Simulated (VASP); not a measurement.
# Ni (Fm-3m) in VASP: notebook

Ni is run at these levels: LDA; tasks: single point.

All numbers are computed with VASP 6.6.1; they aren't measurements. Logs are shortened: lines on timing, memory, paths and dates and some standing lists are left out, and cuts for length are marked.

## Step 1: The cell of the first run

It takes space group Fm-3m (No. 225, cubic). The conventional cell has a = 3.543 Å, b = 3.543 Å, c = 3.543 Å, α = 90.00°, β = 90.00°, γ = 90.00°. Ni (site symmetry m-3m) has 12 Ni at 2.51 Å within 3.3 Å.

## Step 2: Single point, LDA

The input, INCAR:

```
  PREC = Accurate
  ENCUT = 520
  EDIFF = 1E-6
  ISMEAR = 0
  SIGMA = 0.1
  LREAL = F
  LASPH = T
  NELM = 100
  ALGO = Normal
  ISIF = 2
  LWAVE = F
  LCHARG = F
  NBANDS = 17
  ISYM = 0
```

The input, KPOINTS:

```
Automatic mesh
0
Gamma
  12 7 10
```

The input, POSCAR:

```
Ni
1.0
    0.0000000000     -1.7716500000     -1.7716500000
   -3.5433000000     -1.7716500000     -1.7716500000
    0.0000000000      1.7716500000     -1.7716500000
Ni
2
Direct
    0.0000000000      0.0000000000      0.0000000000
    0.0000000000      0.5000000000      0.5000000000
```

Potentials or basis: VASP PAW LDA potentials, release 64 (Ni).

On the command line:

```console
$ cat potpaw_LDA.64/Ni/POTCAR > POTCAR
$ mpirun -np 1 vasp_std > vasp.out
```

OUTCAR:

```text
PREC = Accurate
   ENCUT = 520
   EDIFF = 1E-6
   ISMEAR = 0
   LREAL = F
   LASPH = T
   NELM = 100
   ISIF = 2
   ISYM = 0

 ion  position               nearest neighbor table
   1  0.000  0.000  0.000-   2 2.51   2 2.51   2 2.51   2 2.51   2 2.51   2 2.51   2 2.51   2 2.51

   2  0.000  0.500  0.500-   1 2.51   1 2.51   1 2.51   1 2.51   1 2.51   1 2.51   1 2.51   1 2.51

IMPORTANT INFORMATION: All symmetrisations will be switched off!
NOSYMM: (Re-)initialisation of all symmetry stuff for point group C_1.

----------------------------------------------------------------------------------------

                                     Primitive cell

  volume of cell :      22.2430

  direct lattice vectors                    reciprocal lattice vectors
     0.000000000 -1.771650000 -1.771650000     0.282222787 -0.282222787 -0.282222787
    -3.543300000 -1.771650000 -1.771650000    -0.282222787  0.000000000  0.000000000
     0.000000000  1.771650000 -1.771650000     0.000000000  0.282222787 -0.282222787

  length of vectors
     2.505491458  4.339638503  2.505491458     0.488824206  0.282222787  0.399123293

  position of ions in fractional coordinates (direct lattice)
     0.000000000  0.000000000  0.000000000
     0.000000000  0.500000000  0.500000000

  ion indices of the primitive-cell ions
   primitive index   ion index
                 1           1
                 2           2

----------------------------------------------------------------------------------------

 KPOINTS: Automatic mesh

Automatic generation of k-mesh.
 Grid dimensions read from file:
 generate k-points for:   12    7   10

 Generating k-lattice:

  Cartesian coordinates                     Fractional coordinates (reciprocal lattice)
     0.023518566 -0.023518566 -0.023518566     0.083333333  0.000000000  0.000000000
    -0.040317541  0.000000000  0.000000000     0.000000000  0.142857143  0.000000000
     0.000000000  0.028222279 -0.028222279     0.000000000  0.000000000  0.100000000

  Length of vectors
     0.040735350  0.040317541  0.039912329

  Shift w.r.t. Gamma in fractional coordinates (k-lattice)
     0.000000000  0.000000000  0.000000000

 -----------------------------------------------------------------------------
|                                                                             |
|           W    W    AA    RRRRR   N    N  II  N    N   GGGG   !!!           |
|           W    W   A  A   R    R  NN   N  II  NN   N  G    G  !!!           |
|           W    W  A    A  R    R  N N  N  II  N N  N  G       !!!           |
|           W WW W  AAAAAA  RRRRR   N  N N  II  N  N N  G  GGG   !            |
|           WW  WW  A    A  R   R   N   NN  II  N   NN  G    G                |
|           W    W  A    A  R    R  N    N  II  N    N   GGGG   !!!           |
|                                                                             |
|     Your reciprocal lattice and k-lattice belong to different lattice       |
|     classes:                                                                |
|                                                                             |
|        The reciprocal lattice is simple tetragonal,                         |
|        whereas your k-lattice is simple monoclinic.                         |
|                                                                             |
|     Results are often still useful ...                                      |
|                                                                             |
 -----------------------------------------------------------------------------

 WARNING: IBZKPT: internal override: KBLOWUP is changed to .FALSE.
      ... skipping the blow-up phase ...

 Subroutine IBZKPT returns following result:
 ===========================================

 Found    422 irreducible k-points:

 Following reciprocal coordinates:
            Coordinates               Weight
  0.000000  0.000000  0.000000      1.000000
  0.083333  0.000000  0.000000      2.000000
  0.166667  0.000000  0.000000      2.000000
  0.250000  0.000000  0.000000      2.000000
  0.333333  0.000000  0.000000      2.000000
  0.416667  0.000000  0.000000      2.000000
[... 16 lines left out ...]
  0.250000  0.285714  0.000000      2.000000
  0.333333  0.285714  0.000000      2.000000
 [... further k-points ...]
   k-points           NKPTS =    422   k-points in BZ     NKDIM =    422   number of bands    NBANDS=     17
   number of dos      NEDOS =    301   number of ions     NIONS =      2
   total plane-waves  NPLWV =  12800
   dimension x,y,z NGX =    20 NGY =   32 NGZ =   20
   dimension x,y,z NGXF=    40 NGYF=   64 NGZF=   40
   ions per type =               2
   NGX,Y,Z   is equivalent  to a cutoff of  13.27, 12.26, 13.27 a.u.
   NGXF,Y,Z  is equivalent  to a cutoff of  26.54, 24.52, 26.54 a.u.
 SYSTEM =  unknown system
   PREC   = accura    normal or accurate (medium, high low for compatibility)
   ISTART =      0    job   : 0-new  1-cont  2-samecut
   ICHARG =      2    charge: 1-file 2-atom 10-const
   ISPIN  =      1    spin polarized calculation?
   LNONCOLLINEAR =      F non collinear calculations
   LSORBIT =      F    spin-orbit coupling
   LASPH  =      T    aspherical Exc in radial PAW
   ENCUT  =  520.0 eV  38.22 Ry    6.18 a.u.   4.66  8.07  4.66*2*pi/ulx,y,z
   NELM   =    100;   NELMIN=  2; NELMDL= -5     # of ELM steps
   EDIFF  = 0.1E-05   stopping-criterion for ELM
   LREAL  =      F    real-space projection
   EDIFFG = 0.1E-04   stopping-criterion for IOM
   NSW    =      0    number of steps for IOM
   IBRION =     -1    ionic relax: 0-MD 1-quasi-New 2-CG
   NFREE  =      0    steps in history (QN), initial steepest desc. (CG)
   ISIF   =      2    stress and relaxation
   ISYM   =      0    0-nonsym 1-usesym 2-fastsym
   POTIM  = 0.5000    time-step for ionic-motion
   TEBEG  =    0.0;   TEEND  =   0.0 temperature during run
   PSTRESS=    0.0 pullay stress
   NELECT =      20.0000    total number of electrons
   NUPDOWN=      -1.0000    fix difference up-down
   EMIN   =  10.00;   EMAX   =-10.00  energy-range for DOS
   EFERMI =   0.00;   METHOD = LEGACY
   ISMEAR =     0;   SIGMA  =   0.10  broadening in eV -4-tet -1-fermi 0-gaus
   EFERMI_NEDOS =   21; number of points for ismear=-14 and -15
   IALGO  =     38    algorithm
   IMIX   =      4    mixing-type and parameters
     AMIX     =   0.40;   BMIX     =  1.00
     AMIX_MAG =   1.60;   BMIX_MAG =  1.00
  volume/ion in A,a.u.               =      11.12        75.05
  Fermi-wavevector in a.u.,A,eV,Ry     =   1.580108  2.985972 33.970248  2.496743
  Thomas-Fermi vector in A             =   2.680386
   LORBIT       =      0    0 simple, 1 ext, 2 COOP (PROOUT), +10 PAW based schemes
   GGA     = CA    functional components
   LHFCALC =     F    Hartree Fock is set to
   AEXX    =    0.0000 exact exchange contribution
   IVDW    =     0    specifies the selected vdW correction
   LEPSILON=     F    determine dielectric tensor
   LRPA    =     F    only Hartree local field effects (RPA)
 non-spin polarized calculation
 Gauss-broadening in eV      SIGMA  =   0.10
  energy-cutoff  :      520.00
  volume of cell :       22.24
 maximum number of plane-waves:       616
   NGX =  9   NGY = 17   NGZ =  9

 number of electron      19.9999987 magnetization

 Free energy of the ion-electron system (eV)
  ---------------------------------------------------
  ext. energy  EPLUGINS =         0.00000000
  ---------------------------------------------------
  free energy    TOTEN  =       -12.93640253 eV

  energy without entropy =      -12.89653935  energy(sigma->0) =      -12.91647094

 E-fermi :   8.5534     XC(G=0): -13.4812

 val. band max:        8.5524445219   @ k =   0.4167   0.0000   0.0000
 cond. band min:       8.5535464278   @ k =   0.2500   0.1429   0.1000
 fundamental gap:      0.0011019060
 Fermi energy:         8.5533863957

 k-point     1 :       0.0000    0.0000    0.0000
  band No.  band energies     occupation
      1      -0.0968      2.00000
      2       4.4318      2.00000
      3       4.9743      2.00000
      4       6.7457      2.00000
      5       6.7464      2.00000
      6       6.7490      2.00000
[... 9 lines left out ...]
     16      28.3754      0.00000
     17      31.6487      0.00000

 k-point     2 :       0.0833    0.0000    0.0000
  band No.  band energies     occupation
      1       0.1697      2.00000
      2       4.5285      2.00000
      3       5.0593      2.00000
      4       6.6790      2.00000
      5       6.8040      2.00000
      6       6.8045      2.00000
[... 9 lines left out ...]
     16      29.1809      0.00000
     17      31.1630      0.00000

 k-point     3 :       0.1667    0.0000    0.0000
  band No.  band energies     occupation
      1       0.9430      2.00000
      2       4.7868      2.00000
      3       5.2915      2.00000
      4       6.5137      2.00000
      5       6.9221      2.00000
      6       6.9223      2.00000
[... 9 lines left out ...]
     16      27.2263      0.00000
     17      29.8418      0.00000

 k-point     4 :       0.2500    0.0000    0.0000
  band No.  band energies     occupation
      1       2.1148      2.00000
      2       4.9861      2.00000
      3       5.6590      2.00000
      4       6.3946      2.00000
      5       6.7322      2.00000
      6       6.9501      2.00000
[... 9 lines left out ...]
     16      26.6318      0.00000
     17      30.3321      0.00000
[... 343 lines left out ...]
      1       0.7786      2.00000
      2       4.7896      2.00000
      3       5.2442      2.00000
      4       6.5377      2.00000
      5       6.9070      2.00000
      6       6.9104      2.00000
[... 9 lines left out ...]
     16      28.0505      0.00000
     17      29.7785      0.00000

 k-point    23 :       0.2500    0.2857    0.0000
  band No.  band energies     occupation
      1       1.4556      2.00000
      2       5.1315      2.00000
      3       5.4160      2.00000
      4       6.3712      2.00000
      5       6.9645      2.00000
      6       7.0052      2.00000
[... 9 lines left out ...]
     16      26.8700      0.00000
     17      28.5524      0.00000

 k-point    24 :       0.3333    0.2857    0.0000
  band No.  band energies     occupation
      1       2.5382      2.00000
      2       5.4267      2.00000
      3       5.6451      2.00000
      4       6.2020      2.00000
      5       6.5440      2.00000
      6       6.8832      2.00000
[... 9 lines left out ...]
     16      26.2642      0.00000
     17      27.2674      0.00000

 [... further k-points ...]

------------------------ aborting loop because EDIFF is reached ----------------------------------------

  FORCE on cell =-STRESS in cart. coord.  units (eV):
  Direction    XX          YY          ZZ          XY          YZ          ZX
  --------------------------------------------------------------------------------------
  -------------------------------------------------------------------------------------
  Total       -2.9115757     -2.9573354     -2.9573359     -0.0083263      0.0055410     -0.0083235
  in kB     -209.7224376   -213.0185321   -213.0185685     -0.5997468      0.3991225     -0.5995476
  external PRESSURE =    -211.9198461 kB  Pullay stress =       0.0000000 kB

 VOLUME and BASIS-vectors are now :
 -----------------------------------------------------------------------------
  energy-cutoff  :      520.00
  volume of cell :       22.24
      direct lattice vectors                 reciprocal lattice vectors
     0.000000000 -1.771650000 -1.771650000     0.282222787 -0.282222787 -0.282222787
    -3.543300000 -1.771650000 -1.771650000    -0.282222787  0.000000000  0.000000000
     0.000000000  1.771650000 -1.771650000     0.000000000  0.282222787 -0.282222787

 POSITION                                       TOTAL-FORCE (eV/Angst)
 -----------------------------------------------------------------------------------
      0.00000      0.00000      0.00000         0.000001     -0.000001      0.000001
     -1.77165      0.00000     -1.77165        -0.000001      0.000001     -0.000001
 -----------------------------------------------------------------------------------
    total drift:                                0.000000      0.000001     -0.000001

  FREE ENERGIE OF THE ION-ELECTRON SYSTEM (eV)
  ---------------------------------------------------
  free  energy   TOTEN  =       -12.9364025251 eV

  energy  without entropy=      -12.8965393478  energy(sigma->0) =      -12.91647094
```

Wall time 1.7 min (1 thread of Oxide Virtual Turin-like, shared host); peak memory 0.2 GiB.

Results:

```yaml
Free_energy: -12.9364 eV
Pressure: -21.2 GPa
Band_gap_on_the_k_mesh: zero (band 10 reaches 8.72 eV, above the bottom of band 11 at 8.11 eV)
```

Levels at points of the mesh, in eV from the Fermi level:
```csv
k point,band 6,band 7,band 8,band 9,band 10,band 11,band 12,band 13,band 14,band 15
"(0.00, 0.00, 0.00)",-1.80,-0.71,-0.71,0.00,0.16,0.16,2.63,9.38,14.76,14.76
"(0.50, 0.00, 0.00)",-1.83,-0.04,-0.04,-0.01,0.00,0.00,0.00,5.92,5.92,22.28
"(0.00, 0.00, 0.50)",-2.20,-1.15,-1.15,-0.76,-0.76,1.42,1.43,11.64,11.64,12.95
"(0.50, 0.00, 0.50)",-2.48,-0.79,-0.79,0.16,0.16,7.90,7.90,7.91,7.91,10.18
```

Caveat: the run has no spin polarisation. Spin polarisation is off, so any magnetic state and its effect on volume and gap are missing.

## Step 3: Single point, LDA, collinear spin, ferromagnetic start

The input, INCAR:

```
SYSTEM = Ni
  PREC = Accurate
  ENCUT = 520
  EDIFF = 1E-7
  ISMEAR = 0
  SIGMA = 0.1
  LREAL = .FALSE.
  LASPH = .TRUE.
  NELM = 150
  ALGO = Normal
  ISIF = 2
  LWAVE = .FALSE.
  LCHARG = .FALSE.
  ISPIN = 2
  MAGMOM = 2 2
  LORBIT = 11
  LMAXMIX = 4
  GGA = CA
  NBANDS = 21
  ISYM = 0
```

The input, KPOINTS:

```
Automatic mesh
0
G
  12 7 10
  0 0 0
```

POSCAR is that of step 2.

Potentials or basis: VASP PAW LDA potentials, release 64 (Ni).

On the command line:

```console
$ cat potpaw_LDA.64/Ni/POTCAR > POTCAR
$ mpirun -np 1 vasp_std > vasp.out
```

It took 8.2 min on 1 thread of Oxide Virtual Turin-like, shared host; peak memory 0.31 GiB.

It converged, with:

- Free energy: -13.0121 eV
- Pressure: -20.2 GPa
- Net moment: 1.23 μB per cell
- Site moments: Ni +0.62 μB
- Valence electrons inside the program's atomic spheres: Ni 9.28

Levels at points of the mesh, in eV from the Fermi level:
Spin up:
```csv
k point,band 7,band 8,band 9,band 10,band 11,band 12,band 13,band 14,band 15,band 16
"(0.00, 0.00, 0.00)",-1.18,-1.18,-0.49,-0.38,-0.37,2.44,9.08,14.57,14.57,19.54
"(0.50, 0.00, 0.00)",-0.52,-0.52,-0.52,-0.52,-0.21,-0.21,5.56,5.56,22.13,22.13
"(0.00, 0.00, 0.50)",-1.60,-1.60,-1.28,-1.28,0.99,0.99,11.37,11.37,12.71,12.71
"(0.50, 0.00, 0.50)",-1.24,-1.24,-0.38,-0.38,7.63,7.63,7.64,7.64,9.91,9.91
```
Spin down:
```
           k point  band 6  band 7  band 8  band 9  band 10  band 11  band 12  band 13  band 14  band 15
(0.00, 0.00, 0.00)   -1.67   -0.61   -0.60    0.11     0.33     0.34     2.49     9.35    14.64    14.64
(0.50, 0.00, 0.00)   -1.73   -0.19   -0.19    0.14     0.14     0.14     0.14     5.94     5.94    22.10
(0.00, 0.00, 0.50)   -2.13   -1.06   -1.06   -0.60    -0.60     1.52     1.52    11.58    11.58    12.86
(0.50, 0.00, 0.50)   -2.40   -0.69   -0.69    0.34     0.34     7.84     7.84     7.84     7.84    10.12
```

(Part 1 of 2 ends here.)
